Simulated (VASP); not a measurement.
# Co (P-3m1) in VASP: a series of runs

The runs below take Co through single point, with LDA.

Program: VASP 6.6.1. These are calculated values, not measurements. Logs are shortened: lines on timing, memory, paths and dates and some standing lists are left out, and cuts for length are marked.

**1. The cell of the first run**

Symmetry: P-3m1, No. 164, trigonal system. Conventional cell: a = 2.437 Å, b = 2.437 Å, c = 3.980 Å, α = 90.00°, β = 90.00°, γ = 120.00°. Within 3.1 Å of Co (site symmetry 3m) lie 12 Co at 2.37 to 2.50 Å.

**2. Single point, LDA, collinear spin, ferromagnetic start (10.23 Å³/atom)**

Input file INCAR:

```
SYSTEM = Co
  ALGO = Normal
  EDIFF = 1E-7
  ENCUT = 520
  ISIF = 2
  ISMEAR = -1
  ISPIN = 2
  LASPH = .True.
  LCHARG = .True.
  LELF = .True.
  LMAXMIX = 4
  LORBIT = 11
  LREAL = .False.
  LVHAR = .True.
  LWAVE = .False.
  MAGMOM = 2 2
  NBANDS = 20
  NELM = 150
  PREC = Accurate
  SIGMA = 0.05
```

Input file KPOINTS:

```
k-points
0
Gamma
  12 12 7
  0 0 0
```

Input file POSCAR:

```
Co
1.0
    2.4365880777      0.0000000000      0.0000000000
   -1.2182940388      2.1101471738      0.0000000000
    0.0000000000      0.0000000000      3.9803419532
Co
2
Direct
    0.3333333333      0.6666666667      0.7401390000
    0.6666666667      0.3333333333      0.2598610000
```

Potentials or basis: VASP PAW LDA potentials, release 64 (Co).

Launch:

```console
> cat potpaw_LDA.64/Co/POTCAR > POTCAR
> mpirun -np 1 vasp_std > vasp.out
```

OUTCAR:

```text
SYSTEM = Co
   EDIFF = 1E-7
   ENCUT = 520
   ISIF = 2
   ISMEAR = -1
   ISPIN = 2
   LASPH = .True.
   LORBIT = 11
   LREAL = .False.
   NELM = 150
   PREC = Accurate

 ion  position               nearest neighbor table
   1  0.333  0.667  0.740-   2 2.37   2 2.37   2 2.37   2 2.50   2 2.50   2 2.50
   2  0.667  0.333  0.260-   1 2.37   1 2.37   1 2.37   1 2.50   1 2.50   1 2.50

  LATTYP: Found a hexagonal cell.
 ALAT       =     2.4365880777
 C/A-ratio  =     1.6335719565

  Lattice vectors:

 A1 = (   2.4365880777,   0.0000000000,   0.0000000000)
 A2 = (  -1.2182940388,   2.1101471738,   0.0000000000)
 A3 = (   0.0000000000,   0.0000000000,   3.9803419532)

Analysis of symmetry for initial positions (statically):
=====================================================================
 Subroutine PRICEL returns:
 Original cell was already a primitive cell.

 Routine SETGRP: Setting up the symmetry group for a
 hexagonal supercell.

 Subroutine GETGRP returns: Found 12 space group operations
 (whereof 12 operations were pure point group operations)
 out of a pool of 24 trial point group operations.

The static configuration has the point symmetry D_3d.

Analysis of symmetry for dynamics (positions and initial velocities):
=====================================================================
 Subroutine PRICEL returns:
 Original cell was already a primitive cell.

 Routine SETGRP: Setting up the symmetry group for a
 hexagonal supercell.

 Subroutine GETGRP returns: Found 12 space group operations
 (whereof 12 operations were pure point group operations)
 out of a pool of 24 trial point group operations.

The dynamic configuration has the point symmetry D_3d.

Analysis of structural, dynamic, and magnetic symmetry:
=====================================================================
 Subroutine PRICEL returns:
 Original cell was already a primitive cell.

 Routine SETGRP: Setting up the symmetry group for a
 hexagonal supercell.

 Subroutine GETGRP returns: Found 12 space group operations
 (whereof 12 operations were pure point group operations)
 out of a pool of 24 trial point group operations.

The overall configuration has the point symmetry D_3d.

 Subroutine INISYM returns: Found 12 space group operations
 (whereof 12 operations are pure point group operations),
 and found     1 'primitive' translations

----------------------------------------------------------------------------------------

                                     Primitive cell

  volume of cell :      20.4652

  direct lattice vectors                    reciprocal lattice vectors
     2.436588078  0.000000000  0.000000000     0.410409954  0.236950297  0.000000000
    -1.218294039  2.110147174  0.000000000     0.000000000  0.473900594  0.000000000
     0.000000000  0.000000000  3.980341953     0.000000000  0.000000000  0.251234696

  length of vectors
     2.436588078  2.436588078  3.980341953     0.473900594  0.473900594  0.251234696

  position of ions in fractional coordinates (direct lattice)
     0.333333333  0.666666667  0.740139000
     0.666666667  0.333333333  0.259861000

  ion indices of the primitive-cell ions
   primitive index   ion index
                 1           1
                 2           2

----------------------------------------------------------------------------------------

 KPOINTS: k-points

Automatic generation of k-mesh.
 Grid dimensions read from file:
 generate k-points for:   12   12    7

 Generating k-lattice:

  Cartesian coordinates                     Fractional coordinates (reciprocal lattice)
     0.034200829  0.019745858  0.000000000     0.083333333 -0.000000000  0.000000000
     0.000000000  0.039491716  0.000000000     0.000000000  0.083333333  0.000000000
     0.000000000  0.000000000  0.035890671     0.000000000  0.000000000  0.142857143

  Length of vectors
     0.039491716  0.039491716  0.035890671

  Shift w.r.t. Gamma in fractional coordinates (k-lattice)
     0.000000000  0.000000000  0.000000000

 Subroutine IBZKPT returns following result:
 ===========================================

 Found    112 irreducible k-points:

 Following reciprocal coordinates:
            Coordinates               Weight
  0.000000  0.000000  0.000000      1.000000
  0.083333 -0.000000  0.000000      6.000000
  0.166667  0.000000  0.000000      6.000000
  0.250000 -0.000000  0.000000      6.000000
  0.333333  0.000000  0.000000      6.000000
  0.416667 -0.000000  0.000000      6.000000
[... 16 lines left out ...]
  0.166667  0.000000  0.142857      6.000000
  0.000000  0.166667  0.142857      6.000000
 [... further k-points ...]
   k-points           NKPTS =    112   k-points in BZ     NKDIM =    112   number of bands    NBANDS=     20
   number of dos      NEDOS =    301   number of ions     NIONS =      2
   total plane-waves  NPLWV =   9720
   dimension x,y,z NGX =    18 NGY =   18 NGZ =   30
   dimension x,y,z NGXF=    36 NGYF=   36 NGZF=   60
[... 26 lines left out ...]
   EMIN   =  10.00;   EMAX   =-10.00  energy-range for DOS
   EFERMI =   0.00;   METHOD = LEGACY
   ISMEAR =    -1;   SIGMA  =   0.05  broadening in eV -4-tet -1-fermi 0-gaus
   EFERMI_NEDOS =   21; number of points for ismear=-14 and -15
   IALGO  =     38    algorithm
   IMIX   =      4    mixing-type and parameters
     AMIX     =   0.40;   BMIX     =  1.00
     AMIX_MAG =   1.60;   BMIX_MAG =  1.00
  volume/ion in A,a.u.               =      10.23        69.05
  Fermi-wavevector in a.u.,A,eV,Ry     =   1.568534  2.964099 33.474396  2.460299
  Thomas-Fermi vector in A             =   2.670551
   LORBIT       =     11    0 simple, 1 ext, 2 COOP (PROOUT), +10 PAW based schemes
   GGA     = CA    functional components
   LHFCALC =     F    Hartree Fock is set to
   AEXX    =    0.0000 exact exchange contribution
   IVDW    =     0    specifies the selected vdW correction
   LEPSILON=     F    determine dielectric tensor
   LRPA    =     F    only Hartree local field effects (RPA)
 spin polarized calculation
  energy-cutoff  :      520.00
  volume of cell :       20.47
 maximum number of plane-waves:       570
   NGX =  9   NGY =  9   NGZ = 15

 number of electron      18.0000001 magnetization       2.9830941

 Free energy of the ion-electron system (eV)
  ---------------------------------------------------
  ext. energy  EPLUGINS =         0.00000000
  ---------------------------------------------------
  free energy    TOTEN  =       -16.22094139 eV

  energy without entropy =      -16.20701304  energy(sigma->0) =      -16.21397722

 E-fermi :  10.7701     XC(G=0): -14.0807

 val. band max:       10.7399164394   @ k =   0.0000   0.2500   0.1429
 cond. band min:      10.7726317688   @ k =   0.2500   0.0833   0.0000
 fundamental gap:      0.0327153294
 Fermi energy:        10.7700653443

 spin component 1

 k-point     1 :       0.0000    0.0000    0.0000
  band No.  band energies     occupation
      1       1.5178      1.00000
      2       5.4069      1.00000
      3       8.1694      1.00000
      4       8.2401      1.00000
      5       8.2401      1.00000
      6       8.5615      1.00000
[... 12 lines left out ...]
     19      37.8899      0.00000
     20      37.8899      0.00000
[... 507 lines left out ...]
 k-point    24 :       0.0000    0.1667    0.1429
  band No.  band energies     occupation
      1       2.7081      1.00000
      2       5.9663      1.00000
      3       7.6479      1.00000
      4       7.8449      1.00000
      5       8.1802      1.00000
      6       8.5742      1.00000
[... 12 lines left out ...]
     19      38.2538      0.00000
     20      39.3401      0.00000

 [... further k-points ...]

 spin component 2

 k-point     1 :       0.0000    0.0000    0.0000
  band No.  band energies     occupation
      1       1.7007      1.00000
      2       6.2639      1.00000
      3       9.5182      1.00000
      4       9.6035      1.00000
      5       9.6035      1.00000
      6       9.9564      1.00000
[... 12 lines left out ...]
     19      38.3115      0.00000
     20      38.3115      0.00000
[... 507 lines left out ...]
 k-point    24 :       0.0000    0.1667    0.1429
  band No.  band energies     occupation
      1       2.9018      1.00000
      2       6.8195      1.00000
      3       8.7166      1.00000
      4       8.9965      1.00000
      5       9.5279      1.00000
      6       9.9696      1.00000
[... 12 lines left out ...]
     19      38.5796      0.00000
     20      39.7145      0.00000

 [... further k-points ...]

------------------------ aborting loop because EDIFF is reached ----------------------------------------

  FORCE on cell =-STRESS in cart. coord.  units (eV):
  Direction    XX          YY          ZZ          XY          YZ          ZX
  --------------------------------------------------------------------------------------
  -------------------------------------------------------------------------------------
  Total       -0.6419584     -0.6419584     -1.0100761     -0.0000000      0.0000000      0.0000000
  in kB      -50.2576587    -50.2576587    -79.0768611     -0.0000000      0.0000000      0.0000000
  external PRESSURE =     -59.8640595 kB  Pullay stress =       0.0000000 kB

 VOLUME and BASIS-vectors are now :
 -----------------------------------------------------------------------------
  energy-cutoff  :      520.00
  volume of cell :       20.47
      direct lattice vectors                 reciprocal lattice vectors
     2.436588078  0.000000000  0.000000000     0.410409954  0.236950297  0.000000000
    -1.218294039  2.110147174  0.000000000     0.000000000  0.473900594  0.000000000
     0.000000000  0.000000000  3.980341953     0.000000000  0.000000000  0.251234696

 POSITION                                       TOTAL-FORCE (eV/Angst)
 -----------------------------------------------------------------------------------
     -0.00000      1.40676      2.94601        -0.000000     -0.000000      0.625122
      1.21829      0.70338      1.03434         0.000000      0.000000     -0.625122
 -----------------------------------------------------------------------------------
    total drift:                                0.000000     -0.000000     -0.000000

  FREE ENERGIE OF THE ION-ELECTRON SYSTEM (eV)
  ---------------------------------------------------
  free  energy   TOTEN  =       -16.2209413935 eV

  energy  without entropy=      -16.2070130373  energy(sigma->0) =      -16.21397722

 total charge

# of ion       s       p       d       tot
------------------------------------------
    1        0.514   0.570   7.325   8.409
    2        0.514   0.570   7.325   8.409
--------------------------------------------------
tot          1.029   1.140  14.649  16.818

 magnetization (x)

# of ion       s       p       d       tot
------------------------------------------
    1       -0.013  -0.038   1.538   1.487
    2       -0.013  -0.038   1.538   1.487
--------------------------------------------------
tot         -0.026  -0.076   3.076   2.974
```

It took 57 s on 1 thread of AMD EPYC 7R13 (Zen 3), shared host; peak memory 0.14 GiB.

What came out:

- Free energy: -16.2209 eV
- Pressure: -6.0 GPa
- Largest force: 0.625 eV/Å
- Net moment: 2.98 μB per cell
- Site moments: Co +1.49 μB
- Valence electrons inside the program's atomic spheres: Co 8.41

Forces on the atoms (eV/Å):
```
Co   0.000  0.000  0.625
Co   0.000  0.000 -0.625
```

Stress tensor (GPa, compression positive):
```
-5.03  0.00  0.00
 0.00 -5.03  0.00
 0.00  0.00 -7.91
```

Caveat: the cell stands under tension.

**3. Single point, LDA, collinear spin, ferromagnetic start (10.45 Å³/atom)**

This run uses another cell than the first one, of 10.45 Å³/atom.

Input file INCAR:

```
PREC = Accurate
ENCUT = 520
EDIFF = 1E-7
ISMEAR = -1
SIGMA = 0.05
LREAL = F
LASPH = T
NELM = 150
ALGO = Fast
ISIF = 2
LWAVE = F
LCHARG = F
ISPIN = 2
MAGMOM = 2 2
LORBIT = 11
LMAXMIX = 4
GGA = CA
NBANDS = 20
```

Input file KPOINTS:

```
regular mesh
0
Gamma
  12 12 7
```

Input file POSCAR:

```
Co
1.0
    2.4537477140      0.0000000000      0.0000000000
   -1.2268738570      2.1250078548      0.0000000000
    0.0000000000      0.0000000000      4.0083734539
Co
2
Direct
    0.3333333333      0.6666666667      0.7401390000
    0.6666666667      0.3333333333      0.2598610000
```

Potentials or basis: VASP PAW LDA potentials, release 64 (Co).

Launch:

```console
> cat potpaw_LDA.64/Co/POTCAR > POTCAR
> mpirun -np 1 vasp_std > vasp.out
```

Run time: 72 s. Hardware: 1 thread of AMD EPYC 7R13 (Zen 3), shared host; peak memory 0.14 GiB.

The run converged. Its results:

```
Free energy                                           : -16.1979 eV
Pressure                                              : -10.9 GPa
Largest force                                         : 0.550 eV/Å
Net moment                                            : 3.00 μB per cell
Site moments                                          : Co +1.50 μB
Valence electrons inside the program's atomic spheres : Co 8.36
```

Forces on the atoms (eV/Å):
```
Co   0.000  0.000  0.550
Co   0.000  0.000 -0.550
```

Stress tensor (GPa, compression positive):
```
-10.00   0.00   0.00
  0.00 -10.00   0.00
  0.00   0.00 -12.74
```

Levels at points of the mesh, in eV from the Fermi level:
Spin up:
| k point | band 7 | band 8 | band 9 | band 10 | band 11 | band 12 | band 13 | band 14 |
| --- | --- | --- | --- | --- | --- | --- | --- | --- |
| (0.00, 0.00, 0.00) | -2.19 | -1.71 | -1.71 | -0.57 | -0.57 | -0.17 | 6.59 | 22.42 |
| (0.50, 0.00, 0.00) | -2.08 | -0.42 | -0.37 | -0.24 | 1.55 | 3.64 | 9.78 | 10.80 |
Spin down:
```
           k point  band 3  band 4  band 5  band 6  band 7  band 8  band 9  band 10  band 11  band 12
(0.00, 0.00, 0.00)   -1.21   -1.12   -1.12   -0.78   -0.78   -0.22   -0.22     0.01     1.01     1.01
(0.50, 0.00, 0.00)   -3.45   -1.76   -1.25   -1.17   -0.75    1.16    1.25     1.34     2.66     4.54
```

Caveat: the cell stands under tension.

**4. Single point, LDA, collinear spin, ferromagnetic start (10.67 Å³/atom)**

This run uses another cell than the first one, of 10.67 Å³/atom.

Input file INCAR:

```
SYSTEM = Co
ALGO = Normal
EDIFF = 1E-6
ENCUT = 520
ISIF = 2
ISMEAR = -1
ISPIN = 2
LASPH = .TRUE.
LCHARG = .FALSE.
LMAXMIX = 4
LORBIT = 11
LREAL = .FALSE.
LWAVE = .FALSE.
MAGMOM = 2 2
NBANDS = 20
NELM = 150
PREC = Accurate
SIGMA = 0.05
```

Input file KPOINTS:

```
k-points
0
G
  12 12 7
  0 0 0
```

Input file POSCAR:

```
Co
1.0
    2.4706706468      0.0000000000      0.0000000000
   -1.2353353234      2.1396635445      0.0000000000
    0.0000000000      0.0000000000      4.0360182824
Co
2
Direct
    0.3333333333      0.6666666667      0.7401390000
    0.6666666667      0.3333333333      0.2598610000
```

Launch:

```console
> cat potpaw_LDA.64/Co/POTCAR > POTCAR
> mpirun -np 1 vasp_std > vasp.out
```

Wall time 56 s (1 thread of AMD EPYC 7R13 (Zen 3), shared host); peak memory 0.14 GiB.

It converged, with:

```
Free energy                                           : -16.1624 eV
Pressure                                              : -15.2 GPa
Largest force                                         : 0.478 eV/Å
Net moment                                            : 3.04 μB per cell
Site moments                                          : Co +1.52 μB
Valence electrons inside the program's atomic spheres : Co 8.32
```

Forces in eV/Å, atoms in the order of the input:
```
Co   0.000  0.000  0.478
Co   0.000  0.000 -0.478
```

Stress tensor (GPa, compression positive):
```
-14.28   0.00   0.00
  0.00 -14.28   0.00
  0.00   0.00 -16.92
```

Levels at points of the mesh, in eV from the Fermi level:
Spin up:
```csv
k point,band 7,band 8,band 9,band 10,band 11,band 12,band 13,band 14
"(0.00, 0.00, 0.00)",-2.17,-1.71,-1.71,-0.60,-0.60,-0.16,6.40,22.24
"(0.50, 0.00, 0.00)",-2.06,-0.45,-0.41,-0.28,1.49,3.53,9.61,10.60
```
Spin down:
| k point | band 4 | band 5 | band 6 | band 7 | band 8 | band 9 | band 10 | band 11 |
| --- | --- | --- | --- | --- | --- | --- | --- | --- |
| (0.00, 0.00, 0.00) | -1.08 | -1.08 | -0.75 | -0.75 | -0.20 | -0.20 | 0.02 | 0.99 |
| (0.50, 0.00, 0.00) | -1.72 | -1.20 | -1.12 | -0.72 | 1.13 | 1.22 | 1.31 | 2.60 |

Caveat: the cell stands under tension.

**5. Single point, LDA, collinear spin, ferromagnetic start (11.10 Å³/atom)**

This run uses another cell than the first one, of 11.10 Å³/atom.

Input file INCAR:

```
ALGO     = Fast           # electronic algorithm
EDIFF    = 1E-7           # SCF threshold, eV
ENCUT    = 520            # plane-wave cutoff, eV
GGA      = CA             # functional
ISIF     = 2              # what is computed and relaxed
ISMEAR   = -1             # smearing method
ISPIN    = 2              # spin polarisation
LASPH    = True           # aspherical terms in the spheres
LCHARG   = True           # write CHGCAR
LELF     = True           # ELF
LMAXMIX  = 4              # l up to which the mixer works
LORBIT   = 11             # projections on sites
LREAL    = False          # projectors in reciprocal space
LVHAR    = True         
LWAVE    = False          # write WAVECAR
MAGMOM   = 2 2            # initial moments
NBANDS   = 20             # bands
NELM     = 150            # most SCF steps
PREC     = Accurate       # precision mode
SIGMA    = 0.05           # smearing width, eV
```

Input file KPOINTS:

```
k-points
0
Gamma
  12 12 7
```

Input file POSCAR:

```
Co
1.0
    2.5038379689      0.0000000000      0.0000000000
   -1.2519189845      2.1683872881      0.0000000000
    0.0000000000      0.0000000000      4.0901994896
Co
2
Direct
    0.3333333333      0.6666666667      0.7401390000
    0.6666666667      0.3333333333      0.2598610000
```

Launch:

```console
> cat potpaw_LDA.64/Co/POTCAR > POTCAR
> mpirun -np 1 vasp_std > vasp.out
```

It took 88 s on 1 thread of AMD EPYC 7R13 (Zen 3), shared host; peak memory 0.15 GiB.

The run converged. Its results:

```
Free energy                                           : -16.0611 eV
Pressure                                              : -21.8 GPa
Largest force                                         : 0.346 eV/Å
Net moment                                            : 3.14 μB per cell
Site moments                                          : Co +1.57 μB
Valence electrons inside the program's atomic spheres : Co 8.24
```

Forces on the atoms (eV/Å):
```
Co   0.000  0.000  0.346
Co   0.000  0.000 -0.346
```

Stress tensor (GPa, compression positive):
```
-20.97   0.00   0.00
  0.00 -20.97   0.00
  0.00   0.00 -23.57
```

Levels at points of the mesh, in eV from the Fermi level:
Spin up:
```csv
k point,band 7,band 8,band 9,band 10,band 11,band 12,band 13,band 14,band 15,band 16
"(0.00, 0.00, 0.00)",-2.14,-1.71,-1.71,-0.67,-0.67,-0.14,6.04,21.90,24.25,24.25
"(0.50, 0.00, 0.00)",-2.04,-0.53,-0.49,-0.37,1.37,3.31,9.30,10.23,12.45,13.70
```
Spin down:
| k point | band 4 | band 5 | band 6 | band 7 | band 8 | band 9 | band 10 | band 11 |
| --- | --- | --- | --- | --- | --- | --- | --- | --- |
| (0.00, 0.00, 0.00) | -0.98 | -0.98 | -0.67 | -0.67 | -0.16 | -0.16 | 0.03 | 0.97 |
| (0.50, 0.00, 0.00) | -1.63 | -1.10 | -1.04 | -0.65 | 1.10 | 1.19 | 1.27 | 2.50 |

Caveat: the cell stands under tension.

**6. The runs side by side**

```tsv
cell	gap on the mesh (eV)	pressure (GPa)	moment (μB)	largest force (eV/Å)
a = 2.437, b = 2.437, c = 3.980 Å, angles 90.0, 90.0, 120.0°, 2 atoms	none	-6.0	2.98	0.63
a = 2.454, b = 2.454, c = 4.008 Å, angles 90.0, 90.0, 120.0°, 2 atoms	none	-10.9	3.00	0.55
a = 2.471, b = 2.471, c = 4.036 Å, angles 90.0, 90.0, 120.0°, 2 atoms	none	-15.2	3.04	0.48
a = 2.504, b = 2.504, c = 4.090 Å, angles 90.0, 90.0, 120.0°, 2 atoms	none	-21.8	3.14	0.35
```

Alike in all rows: task single point; level LDA; potentials or basis VASP PAW LDA potentials, release 64 (Co); spin collinear, ferromagnetic start; k mesh 12 × 12 × 7; cutoff (eV) 520; smearing fermi-dirac 0.05 eV.

Caveats: the cell stands under tension.

Total energies depend on the potentials used, so only differences within one code and one set of settings carry meaning.

The gap in the log of VASP goes by the Fermi energy; the results here count the filled bands.